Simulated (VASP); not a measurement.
RaSe, 2 atoms in the cell. Symmetry: Pm-3m, No. 221, cubic system. Conventional cell: a = 4.070 Å, b = 4.070 Å, c = 4.070 Å, α = 90.00°, β = 90.00°, γ = 90.00°. Ra (site symmetry m-3m) has 8 Se at 3.52 Å and 6 Ra at 4.07 Å within 4.6 Å. Se (site symmetry m-3m) has 8 Ra at 3.52 Å and 6 Se at 4.07 Å within 4.6 Å. 

| Item | Value |
| --- | --- |
| Program | VASP 6.6.1 |
| Task | single point |
| Functional | HSE06 |
| Potentials or basis | VASP PAW PBE potentials, release 64 (Ra_sv, Se) |
| Cutoff | 520 eV |
| k mesh | 4 × 4 × 4 |
| Occupations | gaussian, width 0.05 eV |
| Spin | no spin polarisation |
| Dipole correction | no |
| Grid for exact exchange (PRECFOCK) | Normal |
| Further INCAR settings | ALGO = Normal; EDIFF = 1e-06; NBANDS = 15 |
| Share of exact exchange | 0.25 |
| Screening parameter | 0.2079 1/Å |

Potentials or basis: VASP PAW PBE potentials, release 64 (Ra_sv, Se).

Launch:

```bash
$ cat potpaw_PBE.64/Ra_sv/POTCAR potpaw_PBE.64/Se/POTCAR > POTCAR
$ cp INCAR.step1 INCAR
$ mpirun -np 1 vasp_std > vasp.out
$ cp INCAR.step2 INCAR
$ mpirun -np 1 vasp_std > vasp.out
```

Hardware: 1 thread of AMD EPYC 9R45 96-Core Processor (Zen 5), with other jobs on the host.

Estimate the wall time of this run.

It took 3.9 min on 1 thread of AMD EPYC 9R45 96-Core Processor (Zen 5) (shared host), peak memory 0.26 GiB. Counts: k points 10.
